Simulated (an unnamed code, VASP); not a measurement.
## BaTiO3: VASP beside the unnamed code

```xyz
5
Lattice="3.9940 0.0000 0.0000 0.0000 3.9940 0.0000 0.0000 0.0000 3.9940" Properties=species:S:1:pos:R:3 pbc="T T T"
Ba    1.9970    1.9970    1.9970
Ti    0.0000    0.0000    0.0000
O     1.9970    0.0000    0.0000
O     0.0000    1.9970    0.0000
O     0.0000    0.0000    1.9970
```

Alike in both runs: task single point; functional r2SCAN; k mesh 8 × 8 × 8; occupations gaussian, width 0.02 eV; no spin polarisation.

```csv
,VASP,unnamed code
version,VASP 6.6.1,unnamed code
potentials or method,"VASP PAW PBE potentials, release 64 (Ba_sv, Ti_sv, O)","scalar-relativistic, plane waves, PAW"
plane-wave cutoff (eV),520,500
valence electrons in the cell,40,40
```

The unnamed code gave:

| Property | Result |
| --- | --- |
| gap on the k mesh at the Fermi level (eV) | 2.17 |
| least direct gap on the mesh (eV) | 2.28 |
| pressure (GPa) | 0.0 |

**Question.** Which values does VASP return?

**Answer.** gap on the k mesh at the Fermi level (eV): 2.15; least direct gap on the mesh (eV): 2.30; pressure (GPa): 2.0.

VASP's potentials were made for PBE, not for r2SCAN. The functional is the same, so the differences come from potentials, cutoffs and numerics.

Neither program's run includes spin-orbit coupling.

Time and hardware:

|  | VASP | unnamed code |
| --- | --- | --- |
| wall time | not given | 34 s |
| run on | 1 core | 1 thread |
| processor | Intel Xeon Platinum 8488C (Sapphire Rapids) | Intel Xeon 6975P-C (Granite Rapids) |
| launch command | `mpirun -np 1 vasp_std > vasp.out` | `dft run input.yaml --threads 1 --pin off --max-ram 2560MiB --backend cpu --events-out ev --progress --plain --runs-dir out` |

Each run was timed once on a host shared with other jobs, which can slow it. A time includes anything else that the run computed. The unnamed code was a development build. These times show the scale of the cost.
